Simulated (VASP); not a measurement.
Runs of VASP 6.6.1 on CoSn. The structure is that of space group P6/mmm (No. 191), or close to it. The cells are those of the table. 

| cell | further INCAR settings | gap on the mesh (eV) | pressure (GPa) |
| --- | --- | --- | --- |
| a = 5.011, b = 5.011, c = 4.269 Å, angles 90.0, 90.0, 120.0°, 6 atoms | ALGO = Fast; EDIFF = 1e-07; NBANDS = 44 | none | (b) |
| a = 5.324, b = 5.324, c = 4.252 Å, angles 90.0, 90.0, 120.0°, 6 atoms | ALGO = Fast; EDIFF = 1e-06; NBANDS = 44 | none | (a) |
| a = 5.533, b = 5.533, c = 4.419 Å, angles 90.0, 90.0, 120.0°, 6 atoms | ALGO = Fast; EDIFF = 1e-06; NBANDS = 44 | none | -16.7 |
| a = 5.115, b = 5.115, c = 4.218 Å, angles 90.0, 90.0, 120.0°, 6 atoms | ALGO = Fast; EDIFF = 1e-06; NBANDS = 44 | none | 4.5 |
| a = 5.429, b = 5.429, c = 4.335 Å, angles 90.0, 90.0, 120.0°, 6 atoms | ALGO = Fast; EDIFF = 1e-07; NBANDS = 44 | none | -12.9 |
| a = 5.115, b = 5.115, c = 4.213 Å, angles 90.0, 90.0, 120.0°, 6 atoms | ALGO = Fast; EDIFF = 1e-06; NBANDS = 44 | none | 4.7 |

Alike in all rows: task single point; level PBEsol; potentials or basis VASP PAW PBE potentials, release 64 (Co, Sn_d); no spin polarisation; k mesh 12 × 12 × 8; cutoff (eV) 520; smearing gaussian 0.1 eV.

Problem. Fill in the values left out.

Solution. (a) -7.5; (b) 10.4.

Caveats: the PAW data sets were made with another functional, which shifts forces and pressure a little; spin-orbit coupling is left out, which moves the levels of the heavy elements; the run has no spin polarisation; the cell stands under tension (at least some runs); the stress differs along the axes, from -1 to 16 GPa (at least some runs); the stress differs along the axes, from -1 to 7 GPa (at least some runs); the stress differs along the axes, from -0 to 7 GPa (at least some runs).

A k mesh can miss the band edges, and the runs leave out spin-orbit coupling on Sn.

A gap of «none» marks levels without a gap at the run's occupations.

Run times: 6 timed runs behind this (PBEsol single point; inputs of 6 atoms) took 6.1 to 11 min of wall time each (median 8.5 min), on one MPI rank of Intel Xeon 8259CL or Intel Xeon Platinum 8488C (Sapphire Rapids). Launch command: `mpirun -np 1 vasp_std > vasp.out`. The hosts were shared with other jobs.
